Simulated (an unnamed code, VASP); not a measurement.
## Ge6BiP3: VASP beside the unnamed code

Contents of INCAR:

```
PREC = Accurate
ENCUT = 520
EDIFF = 1E-6
ISMEAR = 0
SIGMA = 0.1
LREAL = F
LASPH = T
NELM = 60
ALGO = Normal
ISIF = 2
LWAVE = F
LCHARG = F
GGA = PE
NBANDS = 68
```

The input KPOINTS:

```
Automatic mesh
0
Gamma
  4 4 4
```

Contents of POSCAR:

```
Ge6BiP3
1.0
    0.0000000000      4.4448272800      4.4448272800
    4.4448272800      0.0000000000      4.4448272800
    4.4448272800      4.4448272800      0.0000000000
Ge Bi P
6 1 3
Direct
    0.7970743300      0.2029256700      0.2029256700
    0.2029256700      0.2029256700      0.7970743300
    0.2029256700      0.7970743300      0.7970743300
    0.2029256700      0.7970743300      0.2029256700
    0.7970743300      0.2029256700      0.7970743300
    0.7970743300      0.7970743300      0.2029256700
    0.0000000000      0.0000000000      0.0000000000
    0.7500000000      0.7500000000      0.7500000000
    0.2500000000      0.2500000000      0.2500000000
    0.5000000000      0.5000000000      0.5000000000
```

Input for the unnamed code:

```yaml
crystal:
  lattice:
    - [0.0, 4.44482728, 4.44482728]
    - [4.44482728, 0.0, 4.44482728]
    - [4.44482728, 4.44482728, 0.0]
  atoms:
    - { symbol: Ge, position: [0.79707433, 0.20292567, 0.20292567] }
    - { symbol: Ge, position: [0.20292567, 0.20292567, 0.79707433] }
    - { symbol: Ge, position: [0.20292567, 0.79707433, 0.79707433] }
    - { symbol: Ge, position: [0.20292567, 0.79707433, 0.20292567] }
    - { symbol: Ge, position: [0.79707433, 0.20292567, 0.79707433] }
    - { symbol: Ge, position: [0.79707433, 0.79707433, 0.20292567] }
    - { symbol: Bi, position: [0.0, 0.0, 0.0] }
    - { symbol: P, position: [0.75, 0.75, 0.75] }
    - { symbol: P, position: [0.25, 0.25, 0.25] }
    - { symbol: P, position: [0.5, 0.5, 0.5] }
basis:
  ecutwfc: 420
kpoints:
  mp_grid: { grid: [4, 4, 4] }
hamiltonian:
  xc: pbe
scf:
  occupations: { method: gaussian, width: 0.1 }
  lower_state_search: "off"
output:
  forces: true
  stress: true
  eigenvalues: true
```

Change from the starting cell: species swapped into the Cs3GaF6 type (Fm-3m, No. 225).

Alike in both runs: task single point; functional PBE; k mesh 4 × 4 × 4; occupations gaussian, width 0.1 eV; no spin polarisation.

|  | VASP | unnamed code |
| --- | --- | --- |
| version | VASP 6.6.1 | unnamed code |
| potentials or method | VASP PAW PBE potentials, release 64 (Ge_d, Bi_d, P) | scalar-relativistic, plane waves, PAW |
| plane-wave cutoff (eV) | 520 | 420 |
| valence electrons in the cell | 114 | 114 |

```csv
,VASP,unnamed code,unnamed code less VASP
gap on the k mesh at the Fermi level (eV),none,none,-
rms of the force components (eV/Å),20.628,19.639,-0.9885
```

Atom by atom the forces differ by 0.989 eV/Å (rms over components). A gap of «none» marks a metal or a gap that the smearing closes. With one functional, cell and mesh, what is left measures potentials, basis and numerics.

Spin-orbit coupling is off throughout.

Cost of the runs:

- unnamed code: 5.5 s of wall time on 1 thread of an Intel Xeon at 2.8 GHz (Skylake/Cascade Lake), started by `dft run input.yaml --threads 1 --pin off --max-ram 2560MiB --backend cpu --events-out ev --progress --plain --runs-dir out`.

Each run was timed once on a host shared with other jobs, which can slow it. A time includes anything else that the run computed. The unnamed code was a development build.
